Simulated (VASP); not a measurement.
# FeCo3 (Pm-3m) in VASP: settings compared

FeCo3 is run at these levels: PBEsol, r2SCAN; tasks: single point.

Everything below comes from runs of VASP 6.6.1. Logs are shortened: lines on timing, memory, paths and dates and some standing lists are left out, and cuts for length are marked.

## 1. The cell of the first run

The structure is cubic, space group Pm-3m (No. 221). The conventional cell has a = 3.362 Å, b = 3.362 Å, c = 3.362 Å, α = 90.00°, β = 90.00°, γ = 90.00°. Within 3.1 Å of Fe (site symmetry m-3m) lie 12 Co at 2.38 Å. Co (site symmetry 4/mmm) has 4 Fe at 2.38 Å and 8 Co at 2.38 Å within 3.1 Å.

## 2. Single point, PBEsol

The input, INCAR:

```
PREC = Accurate
ENCUT = 690
EDIFF = 1E-6
ISMEAR = 0
SIGMA = 0.1
LREAL = F
LASPH = T
NELM = 120
ALGO = Normal
ISIF = 2
LWAVE = F
LCHARG = F
GGA = PS
NBANDS = 42
GGA_COMPAT = F
```

The input, KPOINTS:

```
regular mesh
0
Gamma
  12 12 12
```

The input, POSCAR:

```
FeCo3
1.0
    3.3623419630      0.0000000000      0.0000000000
    0.0000000000      3.3623419630      0.0000000000
    0.0000000000      0.0000000000      3.3623419630
Fe Co
1 3
Direct
    0.0000000000      0.0000000000      0.0000000000
    0.5000000000      0.5000000000      0.0000000000
    0.5000000000      0.0000000000      0.5000000000
    0.0000000000      0.5000000000      0.5000000000
```

Potentials or basis: VASP PAW PBE potentials, release 64 (Fe_sv, Co_sv).

On the command line:

```console
cat potpaw_PBE.64/Fe_sv/POTCAR potpaw_PBE.64/Co_sv/POTCAR > POTCAR
mpirun -np 1 vasp_std > vasp.out
```

OUTCAR:

```text
PREC = Accurate
   ENCUT = 690
   EDIFF = 1E-6
   ISMEAR = 0
   LREAL = F
   LASPH = T
   NELM = 120
   ISIF = 2
   GGA = PS

 ion  position               nearest neighbor table
   1  0.000  0.000  0.000-   2 2.38   3 2.38   4 2.38   3 2.38   4 2.38   2 2.38   4 2.38   4 2.38
                             2 2.38   3 2.38   3 2.38   2 2.38
   2  0.500  0.500  0.000-   1 2.38   3 2.38   4 2.38   3 2.38   4 2.38   1 2.38   3 2.38   3 2.38
                             1 2.38   4 2.38   4 2.38   1 2.38
   3  0.500  0.000  0.500-   1 2.38   2 2.38   4 2.38   1 2.38   2 2.38   2 2.38   4 2.38   2 2.38
                             1 2.38   4 2.38   1 2.38   4 2.38
   4  0.000  0.500  0.500-   1 2.38   2 2.38   3 2.38   1 2.38   2 2.38   1 2.38   3 2.38   1 2.38
                             2 2.38   3 2.38   2 2.38   3 2.38

  LATTYP: Found a simple cubic cell.
 ALAT       =     3.3623419630

  Lattice vectors:

 A1 = (   3.3623419630,   0.0000000000,   0.0000000000)
 A2 = (   0.0000000000,   3.3623419630,   0.0000000000)
 A3 = (   0.0000000000,   0.0000000000,   3.3623419630)

Analysis of symmetry for initial positions (statically):
=====================================================================
 Subroutine PRICEL returns:
 Original cell was already a primitive cell.

 Routine SETGRP: Setting up the symmetry group for a
 simple cubic supercell.

 Subroutine GETGRP returns: Found 48 space group operations
 (whereof 48 operations were pure point group operations)
 out of a pool of 48 trial point group operations.

The static configuration has the point symmetry O_h .

Analysis of symmetry for dynamics (positions and initial velocities):
=====================================================================
 Subroutine PRICEL returns:
 Original cell was already a primitive cell.

 Routine SETGRP: Setting up the symmetry group for a
 simple cubic supercell.

 Subroutine GETGRP returns: Found 48 space group operations
 (whereof 48 operations were pure point group operations)
 out of a pool of 48 trial point group operations.

The dynamic configuration has the point symmetry O_h .

 Subroutine INISYM returns: Found 48 space group operations
 (whereof 48 operations are pure point group operations),
 and found     1 'primitive' translations

----------------------------------------------------------------------------------------

                                     Primitive cell

  volume of cell :      38.0124

  direct lattice vectors                    reciprocal lattice vectors
     3.362341963  0.000000000  0.000000000     0.297411748  0.000000000  0.000000000
     0.000000000  3.362341963  0.000000000     0.000000000  0.297411748  0.000000000
     0.000000000  0.000000000  3.362341963     0.000000000  0.000000000  0.297411748

  length of vectors
     3.362341963  3.362341963  3.362341963     0.297411748  0.297411748  0.297411748

  position of ions in fractional coordinates (direct lattice)
     0.000000000  0.000000000  0.000000000
     0.500000000  0.500000000  0.000000000
     0.500000000  0.000000000  0.500000000
     0.000000000  0.500000000  0.500000000

  ion indices of the primitive-cell ions
   primitive index   ion index
                 1           1
                 2           2
                 3           3
                 4           4

----------------------------------------------------------------------------------------

 KPOINTS: regular mesh

Automatic generation of k-mesh.
 Grid dimensions read from file:
 generate k-points for:   12   12   12

 Generating k-lattice:

  Cartesian coordinates                     Fractional coordinates (reciprocal lattice)
     0.024784312  0.000000000  0.000000000     0.083333333  0.000000000  0.000000000
     0.000000000  0.024784312  0.000000000     0.000000000  0.083333333  0.000000000
     0.000000000  0.000000000  0.024784312     0.000000000  0.000000000  0.083333333

  Length of vectors
     0.024784312  0.024784312  0.024784312

  Shift w.r.t. Gamma in fractional coordinates (k-lattice)
     0.000000000  0.000000000  0.000000000

 Subroutine IBZKPT returns following result:
 ===========================================

 Found     84 irreducible k-points:

 Following reciprocal coordinates:
            Coordinates               Weight
  0.000000  0.000000  0.000000      1.000000
  0.083333  0.000000  0.000000      6.000000
  0.166667  0.000000  0.000000      6.000000
  0.250000  0.000000  0.000000      6.000000
  0.333333  0.000000  0.000000      6.000000
  0.416667  0.000000  0.000000      6.000000
[... 16 lines left out ...]
  0.333333  0.333333  0.000000     12.000000
  0.416667  0.333333  0.000000     24.000000
 [... further k-points ...]
   k-points           NKPTS =     84   k-points in BZ     NKDIM =     84   number of bands    NBANDS=     42
   number of dos      NEDOS =    301   number of ions     NIONS =      4
   total plane-waves  NPLWV =  27000
   dimension x,y,z NGX =    30 NGY =   30 NGZ =   30
   dimension x,y,z NGXF=    60 NGYF=   60 NGZF=   60
   ions per type =               1   3
   NGX,Y,Z   is equivalent  to a cutoff of  14.83, 14.83, 14.83 a.u.
   NGXF,Y,Z  is equivalent  to a cutoff of  29.67, 29.67, 29.67 a.u.
 SYSTEM =  unknown system
   PREC   = accura    normal or accurate (medium, high low for compatibility)
   ISTART =      0    job   : 0-new  1-cont  2-samecut
   ICHARG =      2    charge: 1-file 2-atom 10-const
   ISPIN  =      1    spin polarized calculation?
   LNONCOLLINEAR =      F non collinear calculations
   LSORBIT =      F    spin-orbit coupling
   LASPH  =      T    aspherical Exc in radial PAW
   ENCUT  =  690.0 eV  50.71 Ry    7.12 a.u.   7.20  7.20  7.20*2*pi/ulx,y,z
   NELM   =    120;   NELMIN=  2; NELMDL= -5     # of ELM steps
   EDIFF  = 0.1E-05   stopping-criterion for ELM
   LREAL  =      F    real-space projection
[... 7 lines left out ...]
   TEBEG  =    0.0;   TEEND  =   0.0 temperature during run
   PSTRESS=    0.0 pullay stress
   NELECT =      67.0000    total number of electrons
   NUPDOWN=      -1.0000    fix difference up-down
   EMIN   =  10.00;   EMAX   =-10.00  energy-range for DOS
   EFERMI =   0.00;   METHOD = LEGACY
   ISMEAR =     0;   SIGMA  =   0.10  broadening in eV -4-tet -1-fermi 0-gaus
   EFERMI_NEDOS =   21; number of points for ismear=-14 and -15
   IALGO  =     38    algorithm
   IMIX   =      4    mixing-type and parameters
     AMIX     =   0.40;   BMIX     =  1.00
     AMIX_MAG =   1.60;   BMIX_MAG =  1.00
  volume/ion in A,a.u.               =       9.50        64.13
  Fermi-wavevector in a.u.,A,eV,Ry     =   1.977537  3.737002 53.207642  3.910651
  Thomas-Fermi vector in A             =   2.998584
   LORBIT       =      0    0 simple, 1 ext, 2 COOP (PROOUT), +10 PAW based schemes
   GGA     = PS    functional components
   LHFCALC =     F    Hartree Fock is set to
   AEXX    =    0.0000 exact exchange contribution
   IVDW    =     0    specifies the selected vdW correction
   LEPSILON=     F    determine dielectric tensor
   LRPA    =     F    only Hartree local field effects (RPA)
 non-spin polarized calculation
 Gauss-broadening in eV      SIGMA  =   0.10
  energy-cutoff  :      690.00
  volume of cell :       38.01
 maximum number of plane-waves:      1596
 NGX is ok and might be reduce to    30

 number of electron      67.0000072 magnetization

 Free energy of the ion-electron system (eV)
  ---------------------------------------------------
  ext. energy  EPLUGINS =         0.00000000
  ---------------------------------------------------
  free energy    TOTEN  =       -31.93015891 eV

  energy without entropy =      -31.89580970  energy(sigma->0) =      -31.91298430

 E-fermi :  14.3192     XC(G=0): -15.0099

 val. band max:       14.3135703781   @ k =   0.3333   0.2500   0.0833
 cond. band min:      14.3202260789   @ k =   0.4167   0.3333   0.0833
 fundamental gap:      0.0066557007
 Fermi energy:        14.3192469836

 k-point     1 :       0.0000    0.0000    0.0000
  band No.  band energies     occupation
      1     -80.7319      2.00000
      2     -80.6309      2.00000
      3     -80.6309      2.00000
      4     -72.5385      2.00000
      5     -44.2814      2.00000
      6     -44.2814      2.00000
[... 34 lines left out ...]
     41      26.0105      0.00000
     42      26.0843      0.00000

 k-point     2 :       0.0833    0.0000    0.0000
  band No.  band energies     occupation
      1     -80.7304      2.00000
      2     -80.6325      2.00000
      3     -80.6309      2.00000
      4     -72.5385      2.00000
      5     -44.2776      2.00000
      6     -44.2776      2.00000
[... 34 lines left out ...]
     41      26.0175      0.00000
     42      26.1069      0.00000

 k-point     3 :       0.1667    0.0000    0.0000
  band No.  band energies     occupation
      1     -80.7259      2.00000
      2     -80.6369      2.00000
      3     -80.6309      2.00000
      4     -72.5386      2.00000
      5     -44.2671      2.00000
      6     -44.2671      2.00000
[... 34 lines left out ...]
     41      26.0297      0.00000
     42      26.0619      0.00000

 k-point     4 :       0.2500    0.0000    0.0000
  band No.  band energies     occupation
      1     -80.7189      2.00000
      2     -80.6437      2.00000
      3     -80.6308      2.00000
      4     -72.5386      2.00000
      5     -44.2509      2.00000
      6     -44.2509      2.00000
[... 844 lines left out ...]
     41      24.9326      0.00000
     42      25.0562      0.00000

 k-point    23 :       0.3333    0.3333    0.0000
  band No.  band energies     occupation
      1     -80.6926      2.00000
      2     -80.6559      2.00000
      3     -80.6443      2.00000
      4     -72.5387      2.00000
      5     -44.2529      2.00000
      6     -44.1845      2.00000
[... 34 lines left out ...]
     41      23.5494      0.00000
     42      27.1549      0.00000

 k-point    24 :       0.4167    0.3333    0.0000
  band No.  band energies     occupation
      1     -80.6851      2.00000
      2     -80.6607      2.00000
      3     -80.6468      2.00000
      4     -72.5387      2.00000
      5     -44.2449      2.00000
      6     -44.2088      2.00000
[... 34 lines left out ...]
     41      24.6496      0.00000
     42      27.1444      0.00000

 [... further k-points ...]

------------------------ aborting loop because EDIFF is reached ----------------------------------------

  FORCE on cell =-STRESS in cart. coord.  units (eV):
  Direction    XX          YY          ZZ          XY          YZ          ZX
  --------------------------------------------------------------------------------------
  -------------------------------------------------------------------------------------
  Total        2.5574928      2.5574928      2.5574928      0.0000000      0.0000000     -0.0000000
  in kB      107.7951850    107.7951850    107.7951850      0.0000000      0.0000000     -0.0000000
  external PRESSURE =     107.7951850 kB  Pullay stress =       0.0000000 kB

 VOLUME and BASIS-vectors are now :
 -----------------------------------------------------------------------------
  energy-cutoff  :      690.00
  volume of cell :       38.01
      direct lattice vectors                 reciprocal lattice vectors
     3.362341963  0.000000000  0.000000000     0.297411748  0.000000000  0.000000000
     0.000000000  3.362341963  0.000000000     0.000000000  0.297411748  0.000000000
     0.000000000  0.000000000  3.362341963     0.000000000  0.000000000  0.297411748

 POSITION                                       TOTAL-FORCE (eV/Angst)
 -----------------------------------------------------------------------------------
      0.00000      0.00000      0.00000         0.000000      0.000000      0.000000
      1.68117      1.68117      0.00000         0.000000      0.000000      0.000000
      1.68117      0.00000      1.68117         0.000000      0.000000      0.000000
      0.00000      1.68117      1.68117         0.000000      0.000000      0.000000
 -----------------------------------------------------------------------------------
    total drift:                                0.000000      0.000000     -0.000000

  FREE ENERGIE OF THE ION-ELECTRON SYSTEM (eV)
  ---------------------------------------------------
  free  energy   TOTEN  =       -31.9301589090 eV

  energy  without entropy=      -31.8958096965  energy(sigma->0) =      -31.91298430
```

Run time: 3.8 min. Hardware: 1 thread of Intel Xeon Platinum 8259CL at 2.50GHz (Skylake/Cascade Lake), shared host; peak memory 0.29 GiB.

What came out:

| Quantity | Value |
| --- | --- |
| Free energy | -31.9302 eV |
| Pressure | 10.8 GPa |
| Band gap on the k mesh | zero (an odd number of electrons rules out a gap without spin polarisation) |

Caveat: the cell stands under pressure; the PAW data sets were made with another functional, which shifts forces and pressure a little; the run has no spin polarisation. Spin polarisation is off, so any magnetic state and its effect on volume and gap are missing.

(Part 1 of 2 ends here.)
